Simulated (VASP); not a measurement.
# Zn in VASP: further runs, part 2 of 3

VASP 6.6.1. The steps go on from the part before.

## 3. Single point, PBEsol

The input, INCAR:

```
PREC     = Accurate       # precision mode
ENCUT    = 520            # plane-wave cutoff, eV
EDIFF    = 1E-6           # SCF threshold, eV
ISMEAR   = 0              # smearing method
SIGMA    = 0.1            # smearing width, eV
LREAL    = F              # projectors in reciprocal space
LASPH    = T              # aspherical terms in the spheres
NELM     = 80             # most SCF steps
ALGO     = Normal         # electronic algorithm
ISIF     = 2              # what is computed and relaxed
LWAVE    = F              # write WAVECAR
LCHARG   = T              # write CHGCAR
GGA      = PS             # functional
LELF     = T              # ELF
LVHAR    = T            
NBANDS   = 12             # bands
```

The input, KPOINTS:

```
regular mesh
0
Gamma
  9 9 9
```

The input, POSCAR:

```
Zn
1.0
    2.0660730353      1.1928478231      0.9949101059
   -2.0660730353      1.1928478231      0.9949101059
    0.0000000000     -2.3856956462      0.9949101058
Zn
1
Direct
    0.5000000000      0.5000000000      0.5000000000
```

Potentials or basis: VASP PAW PBE potentials, release 64 (Zn).

Started as:

```sh
> cat potpaw_PBE.64/Zn/POTCAR > POTCAR
> mpirun -np 1 vasp_std > vasp.out
```

OUTCAR:

```text
PREC = Accurate
   ENCUT = 520
   EDIFF = 1E-6
   ISMEAR = 0
   LREAL = F
   LASPH = T
   NELM = 80
   ISIF = 2
   GGA = PS

 ion  position               nearest neighbor table
   1  0.500  0.500  0.500-

  LATTYP: Found a trigonal (rhomboedric) cell.
 ALAT       =     2.5848384544
 COS(alpha) =    -0.2777754008

  Lattice vectors:

 A1 = (   2.0660730353,   1.1928478231,   0.9949101059)
 A2 = (  -2.0660730353,   1.1928478231,   0.9949101059)
 A3 = (   0.0000000000,  -2.3856956462,   0.9949101058)

Analysis of symmetry for initial positions (statically):
=====================================================================
 Subroutine PRICEL returns:
 Original cell was already a primitive cell.

 Routine SETGRP: Setting up the symmetry group for a
 trigonal (rhombohedral) supercell.

 Subroutine GETGRP returns: Found 12 space group operations
 (whereof 12 operations were pure point group operations)
 out of a pool of 12 trial point group operations.

The static configuration has the point symmetry D_3d.

[... 165 lines left out ...]
 k-point     1 :       0.0000    0.0000    0.0000
  band No.  band energies     occupation
      1      -7.4920      2.00000
      2      -4.8766      2.00000
      3      -4.8766      2.00000
      4      -4.2933      2.00000
      5      -4.0212      2.00000
      6      -4.0212      2.00000
      7      20.0775      0.00000
      8      20.9157      0.00000
      9      20.9157      0.00000
     10      23.4845      0.00000
     11      23.4845      0.00000
     12      25.7895      0.00000
[... 331 lines left out ...]
 k-point    24 :       0.4444    0.4444    0.0000
  band No.  band energies     occupation
      1      -5.2681      2.00000
      2      -4.9616      2.00000
      3      -4.1581      2.00000
      4      -4.0846      2.00000
      5      -3.7423      2.00000
      6       1.4872      2.00000
      7       3.7382      0.00000
      8       9.0244      0.00000
      9      17.7062      0.00000
     10      19.0662      0.00000
     11      23.4840      0.00000
     12      28.3655      0.00000

 [... further k-points ...]

------------------------ aborting loop because EDIFF is reached ----------------------------------------

  FORCE on cell =-STRESS in cart. coord.  units (eV):
  Direction    XX          YY          ZZ          XY          YZ          ZX
  --------------------------------------------------------------------------------------
  -------------------------------------------------------------------------------------
  Total        0.0377864      0.0377864      0.0204332      0.0000000      0.0000000      0.0000000
  in kB        4.1151031      4.1151031      2.2252652      0.0000000      0.0000000      0.0000000
  external PRESSURE =       3.4851572 kB  Pullay stress =       0.0000000 kB

 VOLUME and BASIS-vectors are now :
 -----------------------------------------------------------------------------
  energy-cutoff  :      520.00
  volume of cell :       14.71
      direct lattice vectors                 reciprocal lattice vectors
     2.066073035  1.192847823  0.994910106     0.242004998  0.139721651  0.335038645
    -2.066073035  1.192847823  0.994910106    -0.242004998  0.139721651  0.335038645
     0.000000000 -2.385695646  0.994910106     0.000000000 -0.279443301  0.335038645

 POSITION                                       TOTAL-FORCE (eV/Angst)
 -----------------------------------------------------------------------------------
      0.00000      0.00000      1.49237         0.000000     -0.000000      0.000000
 -----------------------------------------------------------------------------------
    total drift:                               -0.000000      0.000000      0.000000

  FREE ENERGIE OF THE ION-ELECTRON SYSTEM (eV)
  ---------------------------------------------------
  free  energy   TOTEN  =        -1.4914583230 eV

  energy  without entropy=       -1.4908736478  energy(sigma->0) =       -1.49116599
```

stdout:

```text
POSCAR found type information on POSCAR Zn
 POSCAR found :  1 types and       1 ions
 scaLAPACK will be used
 -----------------------------------------------------------------------------
|                                                                             |
|                                                                             |
|     You enforced a specific xc type in the INCAR file but a different       |
|     I HOPE YOU KNOW WHAT YOU ARE DOING!                                     |
|                                                                             |
 -----------------------------------------------------------------------------

 LDA part: xc-table for (Slater+PW92), standard interpolation
 POSCAR, INCAR and KPOINTS ok, starting setup
 FFT: planning ... GRIDC
 FFT: planning ... GRID_SOFT
 FFT: planning ... GRID
 WAVECAR not read
 entering main loop
```

It took 5.5 s on 1 thread of AMD EPYC 9R45 (Zen 5), shared host; peak memory 0.1 GiB.

What came out:

* Free energy: -1.4915 eV
* Pressure: 0.3 GPa
* Band gap on the k mesh: zero (bands 6 and 7 overlap by 4.73 eV)

Stress tensor (GPa, compression positive):
```
0.41 0.00 0.00
0.00 0.41 0.00
0.00 0.00 0.22
```

Levels at points of the mesh, in eV from the Fermi level:
```csv
k point,band 3,band 4,band 5,band 6,band 7,band 8,band 9,band 10
"(0.00, 0.00, 0.00)",-8.09,-7.50,-7.23,-7.23,16.87,17.71,17.71,20.28
```

Caveat: the PAW data sets were made with another functional, which shifts forces and pressure a little.

## 4. Single point, PBEsol

The input, INCAR:

```
SYSTEM = Zn
  PREC = Accurate
  ENCUT = 520
  EDIFF = 1E-7
  ISMEAR = 0
  SIGMA = 0.1
  LREAL = .False.
  LASPH = .True.
  NELM = 100
  ALGO = Normal
  ISIF = 2
  LWAVE = .False.
  LCHARG = .False.
  GGA = PS
  NBANDS = 25
```

The input, KPOINTS:

```
Automatic mesh
0
Gamma
  6 6 4
  0 0 0
```

The input, POSCAR:

```
Zn
1.0
    4.0110388893      0.0000000000      0.0000000000
   -2.0055194447      3.4736615737      0.0000000000
    0.0000000000      0.0000000000      3.3398285375
Zn
3
Direct
    0.3333701890      0.0000000000      0.3333333333
    0.0000000000      0.3333701890      0.6666666667
    0.6666298110      0.6666298110      0.0000000000
```

Potentials or basis: VASP PAW PBE potentials, release 64 (Zn).

Started as:

```sh
> cat potpaw_PBE.64/Zn/POTCAR > POTCAR
> mpirun -np 1 vasp_std > vasp.out
```

OUTCAR:

```text
SYSTEM = Zn
   PREC = Accurate
   ENCUT = 520
   EDIFF = 1E-7
   ISMEAR = 0
   LREAL = .False.
   LASPH = .True.
   NELM = 100
   ISIF = 2
   GGA = PS

 ion  position               nearest neighbor table
   1  0.333  0.000  0.333-   3 2.57   3 2.57   2 2.57   2 2.57   3 2.57   2 2.57
   2  0.000  0.333  0.667-   3 2.57   3 2.57   1 2.57   1 2.57   3 2.57   1 2.57
   3  0.667  0.667  0.000-   2 2.57   1 2.57   2 2.57   1 2.57   1 2.57   2 2.57

  LATTYP: Found a hexagonal cell.
 ALAT       =     4.0110388893
 C/A-ratio  =     0.8326592261

  Lattice vectors:

 A1 = (   4.0110388893,   0.0000000000,   0.0000000000)
 A2 = (  -2.0055194447,   3.4736615737,   0.0000000000)
 A3 = (   0.0000000000,   0.0000000000,   3.3398285375)

Analysis of symmetry for initial positions (statically):
=====================================================================
 Subroutine PRICEL returns:
 Original cell was already a primitive cell.

 Routine SETGRP: Setting up the symmetry group for a
 hexagonal supercell.

 Subroutine GETGRP returns: Found  6 space group operations
 (whereof  2 operations were pure point group operations)
[... 165 lines left out ...]

  energy without entropy =       -4.26529544  energy(sigma->0) =       -4.26699143

 E-fermi :   2.6707     XC(G=0): -11.5723

 val. band max:        2.5302094394   @ k =   0.3333  -0.0000   0.5000
 cond. band min:       2.7303068143   @ k =   0.1667   0.0000   0.2500
 fundamental gap:      0.2000973748
 Fermi energy:         2.6707077098

 k-point     1 :       0.0000    0.0000    0.0000
  band No.  band energies     occupation
      1      -7.4676      2.00000
      2      -5.3594      2.00000
      3      -5.3594      2.00000
      4      -5.0598      2.00000
      5      -5.0598      2.00000
      6      -4.9725      2.00000
[... 661 lines left out ...]
     24      12.7882      0.00000
     25      14.7755      0.00000

------------------------ aborting loop because EDIFF is reached ----------------------------------------

  FORCE on cell =-STRESS in cart. coord.  units (eV):
  Direction    XX          YY          ZZ          XY          YZ          ZX
  --------------------------------------------------------------------------------------
  -------------------------------------------------------------------------------------
  Total        0.1532405      0.1532405      0.0072473     -0.0000000      0.0000000      0.0000000
  in kB        5.2761303      5.2761303      0.2495258     -0.0000000      0.0000000      0.0000000
  external PRESSURE =       3.6005955 kB  Pullay stress =       0.0000000 kB

 VOLUME and BASIS-vectors are now :
 -----------------------------------------------------------------------------
  energy-cutoff  :      520.00
  volume of cell :       46.53
      direct lattice vectors                 reciprocal lattice vectors
     4.011038889  0.000000000  0.000000000     0.249311968  0.143940332  0.000000000
    -2.005519445  3.473661574  0.000000000     0.000000000  0.287880664  0.000000000
     0.000000000  0.000000000  3.339828537     0.000000000  0.000000000  0.299416568

 POSITION                                       TOTAL-FORCE (eV/Angst)
 -----------------------------------------------------------------------------------
      1.33716      0.00000      1.11328        -0.001087     -0.000000     -0.000000
     -0.66858      1.15802      2.22655         0.000544     -0.000942      0.000000
      1.33694      2.31565      0.00000         0.000544      0.000942      0.000000
 -----------------------------------------------------------------------------------
    total drift:                               -0.000000     -0.000000      0.000000

  FREE ENERGIE OF THE ION-ELECTRON SYSTEM (eV)
  ---------------------------------------------------
  free  energy   TOTEN  =        -4.2686874060 eV

  energy  without entropy=       -4.2652954445  energy(sigma->0) =       -4.26699143
```

stdout:

```text
POSCAR found type information on POSCAR Zn
 POSCAR found :  1 types and       3 ions
 scaLAPACK will be used
 -----------------------------------------------------------------------------
|                                                                             |
|                                                                             |
|     You enforced a specific xc type in the INCAR file but a different       |
|     I HOPE YOU KNOW WHAT YOU ARE DOING!                                     |
|                                                                             |
 -----------------------------------------------------------------------------

 LDA part: xc-table for (Slater+PW92), standard interpolation
 POSCAR, INCAR and KPOINTS ok, starting setup
 FFT: planning ... GRIDC
 FFT: planning ... GRID_SOFT
 FFT: planning ... GRID
 WAVECAR not read
 entering main loop
```

It took 12 s on 1 thread of AMD EPYC 9R45 (Zen 5), shared host; peak memory 0.14 GiB.

Results:

| Item | Value |
| --- | --- |
| Free energy | -4.2687 eV |
| Pressure | 0.4 GPa |
| Band gap on the k mesh | zero (bands 18 and 19 overlap by 6.52 eV) |

Stress tensor (GPa, compression positive):
```
0.53 0.00 0.00
0.00 0.53 0.00
0.00 0.00 0.02
```

Caveat: the k points lie up to 0.47 Å⁻¹ apart, too coarse for converged energies and pressures of a metal; the PAW data sets were made with another functional, which shifts forces and pressure a little.

## 5. Relaxation of cell and atoms, PBEsol

The input, INCAR:

```
SYSTEM = Zn
PREC     = Accurate       ! precision mode
ENCUT    = 600            ! plane-wave cutoff, eV
EDIFF    = 1E-7           ! SCF threshold, eV
ISMEAR   = 0              ! smearing method
SIGMA    = 0.1            ! smearing width, eV
LREAL    = .FALSE.        ! projectors in reciprocal space
LASPH    = .TRUE.         ! aspherical terms in the spheres
NELM     = 80             ! most SCF steps
ALGO     = Fast           ! electronic algorithm
ISIF     = 3              ! what is computed and relaxed
LWAVE    = .FALSE.        ! write WAVECAR
LCHARG   = .FALSE.        ! write CHGCAR
GGA      = PS             ! functional
IBRION   = 2              ! ionic algorithm
NSW      = 90             ! ionic steps
EDIFFG   = -0.04          ! ionic threshold
```

The input, KPOINTS:

```
Automatic mesh
0
G
  9 9 9
  0 0 0
```

The input, POSCAR:

```
Zn
1.0
    2.0055194447      1.1578871912      1.1132761792
   -2.0055194447      1.1578871912      1.1132761792
    0.0000000000     -2.3157743825      1.1132761792
Zn
1
Direct
    0.5000000000      0.5000000000      0.5000000000
```

Started as:

```sh
> cat potpaw_PBE.64/Zn/POTCAR > POTCAR
> mpirun -np 1 vasp_std > vasp.out
```

It took 48 s on 1 thread of AMD EPYC 9R45 (Zen 5), shared host; peak memory 0.12 GiB.

The run converged. Its results:

```
Free energy                           : -1.4915 eV
Relaxed volume                        : 14.75 Å³/atom
Relaxed cell                          : a = 2.586 Å, b = 2.586 Å, c = 2.586 Å, α = 106.08°, β = 106.08°, γ = 106.08°
Space group after relaxing (to 0.1 Å) : R-3m (No. 166)
Energy gained by relaxing             : 61.4 meV/atom
Ionic steps                           : 9
Pressure after relaxing               : 0.1 GPa
Band gap on the k mesh                : zero (bands 6 and 7 overlap by 4.75 eV)
```

Stress tensor (GPa, compression positive):
```
 0.27  0.00  0.00
 0.00  0.27  0.00
 0.00  0.00 -0.23
```

Step by step:
```csv
step,energy change (eV),largest force (eV/Å),pressure (GPa),volume (Å³)
1,0.0000,0.0000,-0.05,15.51
2,-0.0315,0.0000,-1.12,15.49
3,-0.0441,0.0000,-2.06,15.46
4,-0.0539,0.0000,-3.16,15.36
5,-0.0542,0.0000,-2.96,15.41
6,-0.0553,0.0000,-3.07,15.39
7,-0.0592,0.0000,1.03,14.54
8,-0.0608,0.0000,-0.46,14.83
9,-0.0614,0.0000,0.10,14.75
```

Final structure:
```
Zn
1.0
     2.06642    1.19305    0.99709
    -2.06642    1.19305    0.99709
     0.00000   -2.38610    0.99709
Zn
1
Cartesian
  0.0000 0.0000 1.4956
```

Levels at points of the mesh, in eV from the Fermi level:
```csv
k point,band 4,band 5,band 6,band 7,band 8,band 9
"(0.00, 0.00, 0.00)",-7.48,-7.21,-7.21,16.81,17.66,17.66
```

Caveat: the PAW data sets were made with another functional, which shifts forces and pressure a little.

## 6. Relaxation of cell and atoms, PBEsol

The input, INCAR:

```
SYSTEM = Zn
PREC = Accurate
ENCUT = 600
EDIFF = 1E-6
ISMEAR = 0
SIGMA = 0.1
LREAL = .False.
LASPH = .True.
NELM = 60
ALGO = Fast
ISIF = 3
LWAVE = .False.
LCHARG = .False.
GGA = PS
IBRION = 2
NSW = 100
EDIFFG = -0.01
```

The input, KPOINTS:

```
Automatic mesh
0
Gamma
  24 24 24
  0 0 0
```

The input, POSCAR:

```
Zn
1.0
    2.0660730353      1.1928478231      0.9949101058
   -2.0660730353      1.1928478231      0.9949101058
    0.0000000000     -2.3856956461      0.9949101058
Zn
1
Direct
    0.5000000000      0.5000000000      0.5000000000
```

Potentials or basis: VASP PAW PBE potentials, release 64 (Zn).

Started as:

```sh
> cat potpaw_PBE.64/Zn/POTCAR > POTCAR
> mpirun -np 1 vasp_std > vasp.out
```

It took 11 min on 1 thread of AMD EPYC 9R45 (Zen 5), shared host; peak memory 0.35 GiB.

It converged, with:

| Property | Result |
| --- | --- |
| Free energy | -1.4908 eV |
| Relaxed volume | 14.50 Å³/atom |
| Relaxed cell | a = 2.604 Å, b = 2.604 Å, c = 2.604 Å, α = 107.49°, β = 107.49°, γ = 107.49° |
| Space group after relaxing (to 0.1 Å) | R-3m (No. 166) |
| Energy gained by relaxing | 9.2 meV/atom |
| Ionic steps | 19 |
| Pressure after relaxing | 0.0 GPa |
| Band gap on the k mesh | zero (bands 6 and 7 overlap by 5.61 eV) |

Stress tensor (GPa, compression positive):
```
 0.04  0.00  0.00
 0.00  0.04  0.00
 0.00  0.00 -0.11
```

Step by step:
```tsv
step	energy change (eV)	largest force (eV/Å)	pressure (GPa)	volume (Å³)
1	0.0000	0.0000	0.03	14.71
2	-0.0050	0.0000	-0.55	14.72
3	-0.0084	0.0000	-1.43	14.71
4	-0.0090	0.0000	0.66	14.35
5	-0.0092	0.0000	0.16	14.50
6	-0.0092	0.0000	-0.04	14.52
7	-0.0092	0.0000	-0.16	14.51
8	-0.0092	0.0000	-0.12	14.51
9	-0.0092	0.0000	-0.11	14.50
10	-0.0092	0.0000	-0.17	14.50
11	-0.0092	0.0000	0.06	14.50
12	-0.0092	0.0000	-0.01	14.50
13	-0.0092	0.0000	-0.04	14.50
14	-0.0092	0.0000	-0.02	14.50
15	-0.0092	0.0000	-0.02	14.50
16	-0.0092	0.0000	0.01	14.50
17	-0.0092	0.0000	0.01	14.50
18	-0.0092	0.0000	0.04	14.50
19	-0.0092	0.0000	-0.01	14.50
```

Final structure:
```cif
data_structure
_symmetry_space_group_name_H-M 'P 1'
_symmetry_Int_Tables_number 1
_cell_length_a 2.6036
_cell_length_b 2.6036
_cell_length_c 2.6036
_cell_angle_alpha 107.494
_cell_angle_beta 107.494
_cell_angle_gamma 107.494
_cell_volume 14.50
loop_
_atom_site_label
_atom_site_type_symbol
_atom_site_fract_x
_atom_site_fract_y
_atom_site_fract_z
_atom_site_occupancy
Zn1 Zn 0.50000 0.50000 0.50000 1
```

Levels at points of the mesh, in eV from the Fermi level:
```csv
k point,band 4,band 5,band 6,band 7,band 8,band 9
"(0.00, 0.00, 0.00)",-7.75,-7.39,-7.39,17.97,18.77,18.77
"(0.50, 0.00, 0.00)",-7.34,-7.11,-3.32,-1.59,12.54,13.56
"(0.50, 0.50, 0.00)",-7.44,-6.98,-2.56,-0.18,9.65,13.99
"(0.50, 0.50, 0.50)",-7.04,-7.04,4.02,4.02,4.84,8.27
```

Caveat: the PAW data sets were made with another functional, which shifts forces and pressure a little.

(Part 2 of 3 ends here.)

The gap in the log of VASP goes by the Fermi energy; the results here count the filled bands.